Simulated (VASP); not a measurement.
Hf4Si3O16 (a cell with a defect), 23 atoms in the cell. The cell holds a defect, 23 atoms: a = 6.647 Å, b = 6.647 Å, c = 6.015 Å, α = 90.00°, β = 90.00°, γ = 90.00°. 

```yaml
Program: VASP 6.6.1
Task: single point
Functional: PBE
Potentials_or_basis: VASP PAW PBE potentials, release 64 (Hf_pv, Si, O)
Cutoff: 520 eV
k_mesh: 1 × 1 × 1
Occupations: fermi-dirac, width 0.01 eV
Spin: collinear spin
Starting_moments: "[0.01, 0.0, 0.0, 0.0, 0.0, 0.0, 0.0, 0.0, 0.03, 0.14, 0.0, 0.01, 0.02, 0.01, 0.02, 0.01, 0.0, 0.37, 0.0, 0.37, 0.0, 0.0, 0.0] μB"
Fixed_moment: 1 μB
Dipole_correction: no
Charge: -3
Further_INCAR_settings: ALGO = Normal; EDIFF = 1e-06; NBANDS = 95; NELECT = 151.0
```

Potentials or basis: VASP PAW PBE potentials, release 64 (Hf_pv, Si, O).

Run with:

```sh
$ cat potpaw_PBE.64/Hf_pv/POTCAR potpaw_PBE.64/Si/POTCAR potpaw_PBE.64/O/POTCAR > POTCAR
$ mpirun -np 1 vasp_gam > vasp.out
```

Hardware: 1 thread of Intel Xeon 8481C (shared host).

Question: How long does it take, and how much memory?

Answer: Wall time 2.5 min on 1 thread of Intel Xeon 8481C (shared host), peak memory 0.42 GiB. Counts: scf iterations 17, k points 1.
